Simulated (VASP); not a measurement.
# P in VASP: further runs, part 2 of 2

VASP 6.6.1.

## (5) Single point, r2SCAN

This run uses another cell than the first one.

Input file POSCAR:

```
P
1.0
    3.4700000000      0.0000000000      0.0000000000
   -1.7350000000      3.0051081511      0.0000000000
    0.0000000000      0.0000000000     28.0000000000
P
2
Direct
    0.3333333333      0.6666666667      0.5187321429
    0.6666666667      0.3333333333      0.4812678571
```

Input file INCAR.step1:

```
SYSTEM = P
PREC = Accurate
ENCUT = 520
ISMEAR = 0
SIGMA = 0.02
LREAL = .FALSE.
LASPH = .TRUE.
NELM = 100
LDIPOL = .TRUE.
IDIPOL = 3
DIPOL = 0.5 0.5 0.500
NBANDS = 12
GGA = PE
ALGO = Normal
EDIFF = 1E-4
LWAVE = .TRUE.
LCHARG = .FALSE.
```

Input file INCAR.step2:

```
SYSTEM = P
PREC = Accurate
ENCUT = 520
EDIFF = 1E-6
ISMEAR = 0
SIGMA = 0.02
LREAL = .FALSE.
LASPH = .TRUE.
NELM = 100
ALGO = Normal
ISIF = 2
LWAVE = .FALSE.
LCHARG = .FALSE.
LDIPOL = .TRUE.
IDIPOL = 3
DIPOL = 0.5 0.5 0.500
METAGGA = R2SCAN
LMIXTAU = .TRUE.
NBANDS = 12
ISTART = 1
```

Input file KPOINTS:

```
Automatic mesh
0
G
  9 9 1
  0 0 0
```

Potentials or basis: VASP PAW PBE potentials, release 64 (P).

On the command line:

```bash
> cat potpaw_PBE.64/P/POTCAR > POTCAR
> cp INCAR.step1 INCAR
> mpirun -np 1 vasp_std > vasp.out
> cp INCAR.step2 INCAR
> mpirun -np 1 vasp_std > vasp.out
```

OUTCAR:

```text
SYSTEM = P
   PREC = Accurate
   ENCUT = 520
   EDIFF = 1E-6
   ISMEAR = 0
   LREAL = .FALSE.
   LASPH = .TRUE.
   NELM = 100
   ISIF = 2
   METAGGA = R2SCAN
   ISTART = 1

 ion  position               nearest neighbor table
   1  0.333  0.667  0.519-   2 2.26   2 2.26   2 2.26
   2  0.667  0.333  0.481-   1 2.26   1 2.26   1 2.26

  LATTYP: Found a hexagonal cell.
 ALAT       =     3.4700000000
 C/A-ratio  =     8.0691642651

  Lattice vectors:

[... 359 lines left out ...]
 vacuum level on the upper side and lower side of the slab       (xc-potential included)        -0.045        -0.045

  FORCE on cell =-STRESS in cart. coord.  units (eV):
  Direction    XX          YY          ZZ          XY          YZ          ZX
  --------------------------------------------------------------------------------------
  -------------------------------------------------------------------------------------
  Total       -2.3176040     -2.3176040      1.9331113      0.0000000      0.0000000     -0.0000000
  in kB      -12.7175131    -12.7175131     10.6076660      0.0000000      0.0000000     -0.0000000
  external PRESSURE =      -4.9424534 kB  Pullay stress =       0.0000000 kB

 VOLUME and BASIS-vectors are now :
 -----------------------------------------------------------------------------
  energy-cutoff  :      520.00
  volume of cell :      291.98
      direct lattice vectors                 reciprocal lattice vectors
     3.470000000  0.000000000  0.000000000     0.288184438  0.166383363  0.000000000
    -1.735000000  3.005108151  0.000000000     0.000000000  0.332766726  0.000000000
     0.000000000  0.000000000 28.000000000     0.000000000  0.000000000  0.035714286

 POSITION                                       TOTAL-FORCE (eV/Angst)
 -----------------------------------------------------------------------------------
     -0.00000      2.00341     14.52450        -0.000000      0.000000      1.852616
      1.73500      1.00170     13.47550         0.000000     -0.000000     -1.852616
 -----------------------------------------------------------------------------------
    total drift:                               -0.000000      0.000000      0.000000

  FREE ENERGIE OF THE ION-ELECTRON SYSTEM (eV)
  ---------------------------------------------------
  free  energy   TOTEN  =       -17.5457125558 eV

  energy  without entropy=      -17.5457125558  energy(sigma->0) =      -17.54571256

 vacuum level on the upper side and lower side of the slab         1.521         1.521
```

OSZICAR.step1:

```text
N       E                     dE             d eps       ncg     rms          rms(c)
DAV:   1     0.618552539100E+02    0.61855E+02   -0.27599E+03   288   0.528E+02
DAV:   2    -0.285214095702E+01   -0.64707E+02   -0.55431E+02   448   0.903E+01
DAV:   3    -0.103877714921E+02   -0.75356E+01   -0.74993E+01   396   0.396E+01
DAV:   4    -0.105419323302E+02   -0.15416E+00   -0.15286E+00   388   0.664E+00
DAV:   5    -0.105453469004E+02   -0.34146E-02   -0.34144E-02   428   0.847E-01    0.685E+00
DAV:   6    -0.104598917684E+02    0.85455E-01   -0.55665E-02   396   0.110E+00    0.422E+00
DAV:   7    -0.104256324688E+02    0.34259E-01   -0.11481E-01   356   0.161E+00    0.237E-01
DAV:   8    -0.104252063085E+02    0.42616E-03   -0.90134E-03   332   0.536E-01    0.116E-01
DAV:   9    -0.104253275989E+02   -0.12129E-03   -0.36951E-04   408   0.116E-01    0.458E-02
DAV:  10    -0.104253972210E+02   -0.69622E-04   -0.63188E-05   308   0.446E-02
   1 F= -.10425397E+02 E0= -.10425397E+02  d E =-.340760E-30
```

Run time: 3.1 min. Hardware: 1 thread of Intel Xeon 8481C, shared host; peak memory 0.42 GiB.

What came out:

```
Free energy            : -17.5457 eV
Largest force          : 1.853 eV/Å
Band gap on the k mesh : 0.81 eV (least direct gap 1.37 eV)
```

Forces on the atoms (eV/Å):
```
P    0.000  0.000  1.853
P    0.000  0.000 -1.853
```

Levels at points of the mesh, in eV from the valence-band top:
```tsv
k point	band 1	band 2	band 3	band 4	band 5	band 6	band 7	band 8	band 9	band 10
(0.00, 0.00, 0.00)	-15.34	-6.48	-2.31	-2.31	-0.06	1.32	2.53	2.53	5.66	5.89
```

Caveat: the PAW data sets were made with another functional, which shifts forces and pressure a little.

## (6) Single point, r2SCAN

Input file POSCAR:

```
P
1.0
    3.4070000000      0.0000000000      0.0000000000
   -1.7035000000      2.9505485507      0.0000000000
    0.0000000000      0.0000000000     28.0000000000
P
2
Direct
    0.3333333333      0.6666666667      0.5234107143
    0.6666666667      0.3333333333      0.4765892857
```

Input file INCAR.step1:

```
  PREC = Accurate
  ENCUT = 520
  ISMEAR = 0
  SIGMA = 0.02
  LREAL = False
  LASPH = True
  NELM = 100
  LDIPOL = True
  IDIPOL = 3
  DIPOL = 0.5 0.5 0.500
  NBANDS = 12
  GGA = PE
  ALGO = Normal
  EDIFF = 1E-4
  LWAVE = True
  LCHARG = False
```

Input file INCAR.step2:

```
  PREC = Accurate
  ENCUT = 520
  EDIFF = 1E-6
  ISMEAR = 0
  SIGMA = 0.02
  LREAL = False
  LASPH = True
  NELM = 100
  ALGO = Normal
  ISIF = 2
  LWAVE = False
  LCHARG = False
  LDIPOL = True
  IDIPOL = 3
  DIPOL = 0.5 0.5 0.500
  METAGGA = R2SCAN
  LMIXTAU = True
  NBANDS = 12
  ISTART = 1
```

Input file KPOINTS:

```
Automatic mesh
0
Gamma
  9 9 1
```

Potentials or basis: VASP PAW PBE potentials, release 64 (P).

On the command line:

```bash
> cat potpaw_PBE.64/P/POTCAR > POTCAR
> cp INCAR.step1 INCAR
> mpirun -np 1 vasp_std > vasp.out
> cp INCAR.step2 INCAR
> mpirun -np 1 vasp_std > vasp.out
```

Wall time 2 min (1 thread of Intel Xeon 8481C, shared host); peak memory 0.41 GiB.

Results (log left out):

- Free energy: -17.6566 eV
- Largest force: 1.731 eV/Å
- Band gap on the k mesh: 2.25 eV (least direct gap 2.59 eV)

Forces on the atoms (eV/Å):
```
P    0.000  0.000 -1.731
P    0.000  0.000  1.731
```

Levels at points of the mesh, in eV from the valence-band top:
| k point | band 2 | band 3 | band 4 | band 5 | band 6 | band 7 | band 8 | band 9 |
| --- | --- | --- | --- | --- | --- | --- | --- | --- |
| (0.00, 0.00, 0.00) | -6.46 | -0.30 | 0.00 | 0.00 | 3.59 | 3.97 | 3.97 | 6.07 |

Caveat: the PAW data sets were made with another functional, which shifts forces and pressure a little.

## (7) The runs side by side

| cell | gap on the mesh (eV) | largest force (eV/Å) |
| --- | --- | --- |
| a = 3.407, b = 3.407, c = 28.000 Å, angles 90.0, 90.0, 120.0°, 2 atoms, atomic positions A | 0.55 | 4.59 |
| a = 3.470, b = 3.470, c = 28.000 Å, angles 90.0, 90.0, 120.0°, 2 atoms, atomic positions B | none | 1.36 |
| a = 3.407, b = 3.407, c = 28.000 Å, angles 90.0, 90.0, 120.0°, 2 atoms, atomic positions B | none | 1.57 |
| a = 3.470, b = 3.470, c = 28.000 Å, angles 90.0, 90.0, 120.0°, 2 atoms, atomic positions C | 0.81 | 1.85 |
| a = 3.407, b = 3.407, c = 28.000 Å, angles 90.0, 90.0, 120.0°, 2 atoms, atomic positions D | 2.25 | 1.73 |

Alike in all rows: task single point; level r2SCAN; potentials or basis VASP PAW PBE potentials, release 64 (P); no spin polarisation; k mesh 9 × 9 × 1; cutoff (eV) 520; smearing gaussian 0.02 eV.

Caveats: the PAW data sets were made with another functional, which shifts forces and pressure a little.

Total energies depend on the potentials used, so only differences within one code and one set of settings carry meaning.
